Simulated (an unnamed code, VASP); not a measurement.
**One calculation of CdO, two programs**

Contents of INCAR:

```
SYSTEM = CdO
  PREC = Accurate
  ENCUT = 600
  EDIFF = 1E-6
  ISMEAR = -1
  SIGMA = 0.05
  LREAL = .FALSE.
  LASPH = .TRUE.
  NELM = 120
  ALGO = Normal
  ISIF = 2
  LWAVE = .FALSE.
  LCHARG = .TRUE.
  LELF = .TRUE.
  LVHAR = .TRUE.
  NBANDS = 16
  GGA_COMPAT = .FALSE.
```

The input KPOINTS:

```
regular mesh
0
G
  10 10 10
  0 0 0
```

File POSCAR:

```
CdO
1.0
    0.0000000000      2.3495000000      2.3495000000
    2.3495000000      0.0000000000      2.3495000000
    2.3495000000      2.3495000000      0.0000000000
Cd O
1 1
Direct
    0.0000000000      0.0000000000      0.0000000000
    0.5000000000      0.5000000000      0.5000000000
```

The input input.yaml:

```yaml
crystal:
  lattice:
    - [0.0, 2.3495, 2.3495]
    - [2.3495, 0.0, 2.3495]
    - [2.3495, 2.3495, 0.0]
  atoms:
    - { symbol: Cd, position: [0.0, 0.0, 0.0] }
    - { symbol: O, position: [0.5, 0.5, 0.5] }
hamiltonian:
  xc: lda
  pseudopotentials: { kind: paw }
kpoints:
  mp_grid: { grid: [10, 10, 10] }
  band_path:
    path:
      - [[0.0, 0.0, 0.0], [0.5, 0.0, 0.5], [0.5, 0.25, 0.75], [0.375, 0.375, 0.75], [0.0, 0.0, 0.0], [0.5, 0.5, 0.5], [0.625, 0.25, 0.625], [0.5, 0.25, 0.75], [0.5, 0.5, 0.5], [0.375, 0.375, 0.75]]
      - [[0.625, 0.25, 0.625], [0.5, 0.0, 0.5]]
    npoints: 14
scf:
  occupations: { method: fermi_dirac, width: 0.05 }
  n_extra_bands: 6
output:
  forces: true
  stress: true
  eigenvalues: true
  fatbands: true
```

Alike in both runs: functional LDA; k mesh 10 × 10 × 10; occupations fermi-dirac, width 0.05 eV; no spin polarisation.

```csv
,VASP,unnamed code
version,VASP 6.6.1,unnamed code
potentials or method,"VASP PAW LDA potentials, release 64 (Cd, O)",unnamed-code PAW
plane-wave cutoff (eV),600,420
valence electrons in the cell,18,26
task,single point,band structure
```

|  | VASP | unnamed code | unnamed code less VASP |
| --- | --- | --- | --- |
| gap on the k mesh at the Fermi level (eV) | none | none | - |
| pressure (GPa) | -4.6 | -6.1 | -1.57 |

LDA's correlation is that of Perdew and Zunger in VASP and of Perdew and Wang (1992) in the unnamed code. A gap of «none» marks a metal or a gap that the smearing closes. VASP's potentials hold 18 valence electrons a cell and the unnamed code's 26, so a difference there can come from the potentials and not from the codes.

Cost of the runs:

- unnamed code: 3.1 s of wall time on 1 thread of an Intel Xeon at 2.3 GHz, started by `dft run input.yaml --threads 1 --pin off --max-ram 3584MiB --backend cpu --events-out ev --progress --plain --runs-dir out`.

Each time is that of a single run on a host shared with other jobs, which can slow it. A run may also have computed things that aren't shown. The unnamed code was a development build. These times show the scale of the cost.
